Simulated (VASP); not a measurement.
# TiSi in VASP: notebook

The runs below take TiSi through single point, with PBEsol+D4.

Everything below comes from runs of VASP 6.6.1. Logs are shortened: lines on timing, memory, paths and dates and some standing lists are left out, and cuts for length are marked.

### 1 The cell of the first run

The cell holds a slab with vacuum, 6 atoms: a = 2.800 Å, b = 2.800 Å, c = 25.497 Å, α = 90.00°, β = 90.00°, γ = 80.36°.

### 2 Single point, PBEsol+D4

INCAR

```
ALGO = Normal ; DIPOL = 0.5 0.5 0.500
EDIFF = 1E-6 ; ENCUT = 400
GGA = PS ; GGA_COMPAT = False
IDIPOL = 3 ; ISIF = 2
ISMEAR = 1 ; IVDW = 13
LASPH = True ; LCHARG = False
LDIPOL = True ; LREAL = False
LWAVE = False ; NBANDS = 33
NELM = 120 ; NELMDL = -8
PREC = Accurate ; SIGMA = 0.05
```

KPOINTS

```
k-points
0
Gamma
  6 6 1
```

POSCAR

```
TiSi
1.0
    2.8002737365      0.0000000000      0.0000000000
    0.4689630455      2.7607257490      0.0000000000
    0.0000000000      0.0000000000     25.4973725000
Ti Si
3 3
Direct
    0.0448360000      0.0448360000      0.3137578196
    0.0448360000      0.0448360000      0.4627515639
    0.0448360000      0.0448360000      0.6117453083
    0.5566640000      0.5566640000      0.3882546917
    0.5566640000      0.5566640000      0.5372484361
    0.5566640000      0.5566640000      0.6862421804
```

Potentials or basis: VASP PAW PBE potentials, release 64 (Ti_sv, Si).

The run is started by

```console
> cat potpaw_PBE.64/Ti_sv/POTCAR potpaw_PBE.64/Si/POTCAR > POTCAR
> mpirun -np 1 vasp_std > vasp.out
```

OUTCAR:

```text
EDIFF = 1E-6
   ENCUT = 400
   GGA = PS
   ISIF = 2
   ISMEAR = 1
   IVDW = 13
   LASPH = True
   LREAL = False
   NELM = 120
   NELMDL = -8
   PREC = Accurate

 ion  position               nearest neighbor table
   1  0.045  0.045  0.314-   4 2.62   4 2.62   4 2.82   4 2.90
   2  0.045  0.045  0.463-   4 2.62   5 2.62   4 2.62   5 2.62   4 2.82   5 2.82   4 2.90   5 2.90

   3  0.045  0.045  0.612-   6 2.62   6 2.62   5 2.62   5 2.62   6 2.82   5 2.82   6 2.90   5 2.90

   4  0.557  0.557  0.388-   1 2.62   1 2.62   2 2.62   2 2.62   1 2.82   2 2.82   1 2.90   2 2.90

   5  0.557  0.557  0.537-   2 2.62   3 2.62   2 2.62   3 2.62   2 2.82   3 2.82   2 2.90   3 2.90

   6  0.557  0.557  0.686-   3 2.62   3 2.62   3 2.82   3 2.90

  LATTYP: Found a base centered orthorhombic cell.
 ALAT       =     3.6133940000
 B/A-ratio  =     1.1841946934
 C/A-ratio  =     7.0563499303

  Lattice vectors:

 A1 = (  -0.4689630455,  -2.7607257490,   0.0000000000)
 A2 = (   2.8002737365,   0.0000000000,   0.0000000000)
 A3 = (   0.0000000000,   0.0000000000,  25.4973725000)

Analysis of symmetry for initial positions (statically):
=====================================================================
 Subroutine PRICEL returns:
 Original cell was already a primitive cell.

 Routine SETGRP: Setting up the symmetry group for a
 base centered orthorhombic supercell.

 Subroutine GETGRP returns: Found  2 space group operations
 (whereof  2 operations were pure point group operations)
 out of a pool of  8 trial point group operations.

The static configuration has the point symmetry C_1h.

Analysis of symmetry for dynamics (positions and initial velocities):
=====================================================================
 Subroutine PRICEL returns:
 Original cell was already a primitive cell.

 Routine SETGRP: Setting up the symmetry group for a
 base centered orthorhombic supercell.

 Subroutine GETGRP returns: Found  2 space group operations
 (whereof  2 operations were pure point group operations)
 out of a pool of  8 trial point group operations.

The dynamic configuration has the point symmetry C_1h.

 Subroutine INISYM returns: Found  2 space group operations
 (whereof  2 operations are pure point group operations),
 and found     1 'primitive' translations

----------------------------------------------------------------------------------------

                                     Primitive cell

  volume of cell :     197.1148

  direct lattice vectors                    reciprocal lattice vectors
     2.800273736  0.000000000  0.000000000     0.357107945 -0.060661741  0.000000000
     0.468963046  2.760725749  0.000000000     0.000000000  0.362223593  0.000000000
     0.000000000  0.000000000 25.497372500     0.000000000  0.000000000  0.039219727

  length of vectors
     2.800273736  2.800273736 25.497372500     0.362223593  0.362223593  0.039219727

  position of ions in fractional coordinates (direct lattice)
     0.044836000  0.044836000  0.313757820
     0.044836000  0.044836000  0.462751564
     0.044836000  0.044836000  0.611745308
     0.556664000  0.556664000  0.388254692
     0.556664000  0.556664000  0.537248436
     0.556664000  0.556664000  0.686242180

  ion indices of the primitive-cell ions
   primitive index   ion index
                 1           1
                 2           2
                 3           3
                 4           4
                 5           5
                 6           6

----------------------------------------------------------------------------------------

 KPOINTS: k-points

Automatic generation of k-mesh.
 Grid dimensions read from file:
 generate k-points for:    6    6    1

 Generating k-lattice:

  Cartesian coordinates                     Fractional coordinates (reciprocal lattice)
     0.059517991 -0.010110290  0.000000000     0.166666667  0.000000000  0.000000000
     0.000000000  0.060370599  0.000000000     0.000000000  0.166666667  0.000000000
     0.000000000  0.000000000  0.039219727     0.000000000  0.000000000  1.000000000

  Length of vectors
     0.060370599  0.060370599  0.039219727

  Shift w.r.t. Gamma in fractional coordinates (k-lattice)
     0.000000000  0.000000000  0.000000000

 Subroutine IBZKPT returns following result:
 ===========================================

 Found     13 irreducible k-points:

 Following reciprocal coordinates:
            Coordinates               Weight
  0.000000  0.000000  0.000000      1.000000
  0.166667  0.000000  0.000000      4.000000
  0.333333  0.000000  0.000000      4.000000
  0.500000  0.000000  0.000000      2.000000
  0.166667  0.166667  0.000000      2.000000
  0.333333  0.166667  0.000000      4.000000
  0.500000  0.166667  0.000000      4.000000
 -0.333333  0.166667  0.000000      4.000000
 -0.166667  0.166667  0.000000      2.000000
  0.333333  0.333333  0.000000      2.000000
  0.500000  0.333333  0.000000      4.000000
 -0.333333  0.333333  0.000000      2.000000
  0.500000  0.500000  0.000000      1.000000
   k-points           NKPTS =     13   k-points in BZ     NKDIM =     13   number of bands    NBANDS=     33
   number of dos      NEDOS =    301   number of ions     NIONS =      6
   total plane-waves  NPLWV =  54432
   dimension x,y,z NGX =    18 NGY =   18 NGZ =  168
   dimension x,y,z NGXF=    36 NGYF=   36 NGZF=  336
   ions per type =               3   3
   NGX,Y,Z   is equivalent  to a cutoff of  10.69, 10.69, 10.95 a.u.
   NGXF,Y,Z  is equivalent  to a cutoff of  21.37, 21.37, 21.91 a.u.
 SYSTEM =  unknown system
   PREC   = accura    normal or accurate (medium, high low for compatibility)
   ISTART =      0    job   : 0-new  1-cont  2-samecut
   ICHARG =      2    charge: 1-file 2-atom 10-const
   ISPIN  =      1    spin polarized calculation?
   LNONCOLLINEAR =      F non collinear calculations
   LSORBIT =      F    spin-orbit coupling
   LASPH  =      T    aspherical Exc in radial PAW
   ENCUT  =  400.0 eV  29.40 Ry    5.42 a.u.   4.57  4.57 41.58*2*pi/ulx,y,z
   NELM   =    120;   NELMIN=  2; NELMDL= -8     # of ELM steps
   EDIFF  = 0.1E-05   stopping-criterion for ELM
   LREAL  =      F    real-space projection
[... 7 lines left out ...]
   TEBEG  =    0.0;   TEEND  =   0.0 temperature during run
   PSTRESS=    0.0 pullay stress
   NELECT =      48.0000    total number of electrons
   NUPDOWN=      -1.0000    fix difference up-down
   EMIN   =  10.00;   EMAX   =-10.00  energy-range for DOS
   EFERMI =   0.00;   METHOD = LEGACY
   ISMEAR =     1;   SIGMA  =   0.05  broadening in eV -4-tet -1-fermi 0-gaus
   EFERMI_NEDOS =   21; number of points for ismear=-14 and -15
   IALGO  =     38    algorithm
   IMIX   =      4    mixing-type and parameters
     AMIX     =   0.40;   BMIX     =  1.00
     AMIX_MAG =   1.60;   BMIX_MAG =  1.00
  volume/ion in A,a.u.               =      32.85       221.70
  Fermi-wavevector in a.u.,A,eV,Ry     =   1.022309  1.931884 14.219662  1.045116
  Thomas-Fermi vector in A             =   2.155981
   LORBIT       =      0    0 simple, 1 ext, 2 COOP (PROOUT), +10 PAW based schemes
   GGA     = PS    functional components
   LHFCALC =     F    Hartree Fock is set to
   AEXX    =    0.0000 exact exchange contribution
   IVDW    =    13    specifies the selected vdW correction
   LEPSILON=     F    determine dielectric tensor
   LRPA    =     F    only Hartree local field effects (RPA)
 non-spin polarized calculation
 Methfessel and Paxton  Order N= 1 SIGMA  =   0.05
  energy-cutoff  :      400.00
  volume of cell :      197.11
 maximum number of plane-waves:      3617
   NGX =  9   NGY =  9   NGZ = 83

 dipolmoment           0.000000      0.000000     -0.002332 electrons x Angstroem

 number of electron      48.0000042 magnetization

 dipolmoment           0.000000      0.000000      0.030562 electrons x Angstroem

 Free energy of the ion-electron system (eV)
  ---------------------------------------------------
  ext. energy  EPLUGINS =         0.00000000
  ---------------------------------------------------
  free energy    TOTEN  =       -43.18720664 eV

  energy without entropy =      -43.18635660  energy(sigma->0) =      -43.18692329

 E-fermi :   1.7195     XC(G=0):  -6.1331

 val. band max:        1.7144021406   @ k =   0.5000   0.3333   0.0000
 cond. band min:       1.7268190526   @ k =   0.3333   0.0000   0.0000
 fundamental gap:      0.0124169120
 Fermi energy:         1.7194767646

 k-point     1 :       0.0000    0.0000    0.0000
  band No.  band energies     occupation
      1     -54.9241      2.00000
      2     -54.5701      2.00000
      3     -54.5578      2.00000
      4     -31.4218      2.00000
      5     -31.1199      2.00000
      6     -31.0969      2.00000
[... 25 lines left out ...]
     32       4.5669      0.00000
     33       4.7278      0.00000

 k-point     2 :       0.1667    0.0000    0.0000
  band No.  band energies     occupation
      1     -54.9076      2.00000
      2     -54.5531      2.00000
      3     -54.5408      2.00000
      4     -31.4055      2.00000
      5     -31.1004      2.00000
      6     -31.0915      2.00000
[... 25 lines left out ...]
     32       4.2243      0.00000
     33       4.3462      0.00000
[... 358 lines left out ...]
     32       4.2434      0.00000
     33       4.4786      0.00000

 k-point    13 :       0.5000    0.5000    0.0000
  band No.  band energies     occupation
      1     -54.7964      2.00000
      2     -54.4386      2.00000
      3     -54.4267      2.00000
      4     -31.4758      2.00000
      5     -31.3212      2.00000
      6     -31.3007      2.00000
[... 25 lines left out ...]
     32       4.2576      0.00000
     33       5.3058      0.00000

------------------------ aborting loop because EDIFF is reached ----------------------------------------

 vacuum level on the upper side and lower side of the slab       (xc-potential included)         0.192        -0.360

  DFT-D4 for vdW energy calculation

  Edisp (eV):   -0.92660

  FORCE on cell =-STRESS in cart. coord.  units (eV):
  Direction    XX          YY          ZZ          XY          YZ          ZX
  --------------------------------------------------------------------------------------
  -------------------------------------------------------------------------------------
  Total      -6.14194    -5.81540    -3.40149    -0.96115     0.00382     0.00453
  in kB     -49.92260   -47.26844   -27.64782    -7.81237     0.03107     0.03679
  external pressure =      -41.61 kB  Pullay stress =        0.00 kB

 VOLUME and BASIS-vectors are now :
 -----------------------------------------------------------------------------
  energy-cutoff  :      400.00
  volume of cell :      197.11
      direct lattice vectors                 reciprocal lattice vectors
     2.800273736  0.000000000  0.000000000     0.357107945 -0.060661741  0.000000000
     0.468963046  2.760725749  0.000000000     0.000000000  0.362223593  0.000000000
     0.000000000  0.000000000 25.497372500     0.000000000  0.000000000  0.039219727

 POSITION                                       TOTAL-FORCE (eV/Angst)
 -----------------------------------------------------------------------------------
      0.14658      0.12378      8.00000        -0.006598     -0.005571      0.742927
      0.14658      0.12378     11.79895         0.059405      0.050165      0.085622
      0.14658      0.12378     15.59790         0.024699      0.020857     -0.413651
      1.81987      1.53680      9.89947        -0.024376     -0.020585     -0.465757
      1.81987      1.53680     13.69842        -0.037462     -0.031635     -0.020780
      1.81987      1.53680     17.49737        -0.015668     -0.013231      0.071639
 -----------------------------------------------------------------------------------
    total drift:                               -0.000639     -0.000540      0.000102

  FREE ENERGIE OF THE ION-ELECTRON SYSTEM (eV)
  ---------------------------------------------------
  free  energy   TOTEN  =       -44.1138089738 eV

  energy  without entropy=      -44.1129589354  energy(sigma->0) =      -44.11352563

 vacuum level on the upper side and lower side of the slab         7.000         6.345
```

Wall time 3.5 min (1 thread of Intel Xeon 8481C, shared host); peak memory 0.25 GiB.

What came out:

```
Free energy                : -44.1138 eV
Largest force              : 0.743 eV/Å
Band gap on the k mesh     : zero (bands 24 and 25 overlap by 0.61 eV)
Dispersion energy per atom : -0.154 eV
```

Forces on the atoms (eV/Å):
```
Ti  -0.007 -0.006  0.743
Ti   0.059  0.050  0.086
Ti   0.025  0.021 -0.414
Si  -0.024 -0.021 -0.466
Si  -0.037 -0.032 -0.021
Si  -0.016 -0.013  0.072
```

Caveat: the k points lie up to 0.38 Å⁻¹ apart, too coarse for converged energies and pressures of a metal; the PAW data sets were made with another functional, which shifts forces and pressure a little.

### 3 Single point, PBEsol+D4

INCAR

```
PREC     = Accurate       # precision mode
ENCUT    = 400            # plane-wave cutoff, eV
EDIFF    = 1E-6           # SCF threshold, eV
ISMEAR   = 1              # smearing method
SIGMA    = 0.05           # smearing width, eV
LREAL    = False          # projectors in reciprocal space
LASPH    = True           # aspherical terms in the spheres
NELM     = 120            # most SCF steps
ALGO     = Normal         # electronic algorithm
ISIF     = 2              # what is computed and relaxed
LWAVE    = False          # write WAVECAR
LCHARG   = False          # write CHGCAR
LDIPOL   = True         
IDIPOL   = 3            
DIPOL    = 0.5 0.5 0.500
GGA      = PS             # functional
IVDW     = 13             # dispersion correction
NBANDS   = 15             # bands
GGA_COMPAT= False        
NELMDL   = -8
```

KPOINTS

```
Automatic mesh
0
Gamma
  6 6 1
```

POSCAR

```
TiSi
1.0
    2.8002737365      0.0000000000      0.0000000000
    0.4689630455      2.7607257490      0.0000000000
    0.0000000000      0.0000000000     17.8994745000
Ti Si
1 1
Direct
    0.0448360000      0.0448360000      0.4469404954
    0.5566640000      0.5566640000      0.5530595046
```

Potentials or basis: VASP PAW PBE potentials, release 64 (Ti_sv, Si).

The run is started by

```console
> cat potpaw_PBE.64/Ti_sv/POTCAR potpaw_PBE.64/Si/POTCAR > POTCAR
> mpirun -np 1 vasp_std > vasp.out
```

Run time: 41 s. Hardware: 1 thread of Intel Xeon 8481C, shared host; peak memory 0.19 GiB.

The run converged. Its results:

```yaml
Free_energy: -12.7621 eV
Largest_force: 0.281 eV/Å
Band_gap_on_the_k_mesh: 0.07 eV (least direct gap 0.18 eV)
Dispersion_energy_per_atom: -0.082 eV
```

Forces in eV/Å, atoms in the order of the input:
```
Ti   0.006  0.005  0.281
Si  -0.006 -0.005 -0.281
```

Levels at points of the mesh, in eV from the valence-band top:
```tsv
k point	band 4	band 5	band 6	band 7	band 8	band 9	band 10	band 11	band 12	band 13
(0.00, 0.00, 0.00)	-32.55	-9.94	-3.99	-0.67	-0.40	0.07	1.65	2.25	2.95	4.34
(0.50, 0.00, 0.00)	-32.54	-6.57	-4.39	-0.78	-0.54	0.40	1.92	2.12	2.31	5.45
(0.50, 0.50, 0.00)	-32.95	-3.95	-3.20	-1.43	-0.57	1.07	1.44	2.44	4.10	4.62
```

Caveat: the PAW data sets were made with another functional, which shifts forces and pressure a little.

(Continued in part 2 of 2.)

The gap in the log of VASP goes by the Fermi energy; the results here count the filled bands.